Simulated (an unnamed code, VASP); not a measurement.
WSeS in VASP and in the unnamed code

```
S W Se
1.0
     3.18561    0.00000    0.00000
    -1.59281    2.75882    0.00000
     0.00000    0.00000   30.20000
S W Se
1 1 1
Cartesian
  1.5928 0.9196 6.9926
  0.0000 1.8392 8.5196
  1.5928 0.9196 10.2178
```

Alike in both runs: functional LDA; k mesh 12 × 12 × 1; occupations gaussian, width 0.03 eV; no spin polarisation.

The unnamed code relaxed the structure, and its values are those at the end. VASP's run is a single point on that final structure, the one shown.

```csv
,VASP,unnamed code
version,VASP 6.6.1,unnamed code
potentials or method,"VASP PAW LDA potentials, release 64 (S, W_sv, Se), cutoff 400 eV","scalar-relativistic, plane waves, PAW"
valence electrons in the cell,26,36
```

VASP gave:

| Quantity | Value |
| --- | --- |
| gap on the k mesh at the Fermi level (eV) | 1.84 |
| least direct gap on the mesh (eV) | 1.89 |
| rms of the force components (eV/Å) | 0.044 |

**Question.** Estimate the unnamed code's values.

**Answer.** gap on the k mesh at the Fermi level (eV): 1.83; least direct gap on the mesh (eV): 1.88; rms of the force components (eV/Å): 0.001.

LDA's correlation is that of Perdew and Zunger in VASP and of Perdew and Wang (1992) in the unnamed code. VASP's potentials hold 26 valence electrons a cell and the unnamed code's 36, so a difference there can come from the potentials and not from the codes. The unnamed code's warnings: slab cell height set, structure snapped to symmetry, xc potential rough in thin density.

Spin-orbit coupling is off throughout.

How long it took:

|  | VASP | unnamed code |
| --- | --- | --- |
| wall time | not given | 35 s |
| run on | 1 core | 2 threads |
| processor | Intel Xeon Platinum 8124M (Skylake/Cascade Lake) | AMD EPYC 7R13 (Zen 3) |
| launch command | `mpirun -np 1 vasp_std > vasp.out` | `dft run input.yaml --threads 2 --pin off --max-ram 32768MiB --backend cpu --events-out ev --progress --plain --runs-dir out` |

Each run was timed once on a shared host, so it is rough. The unnamed code's time covers its whole relaxation, of 6 steps. The unnamed code was a development build. These times show the scale of the cost.
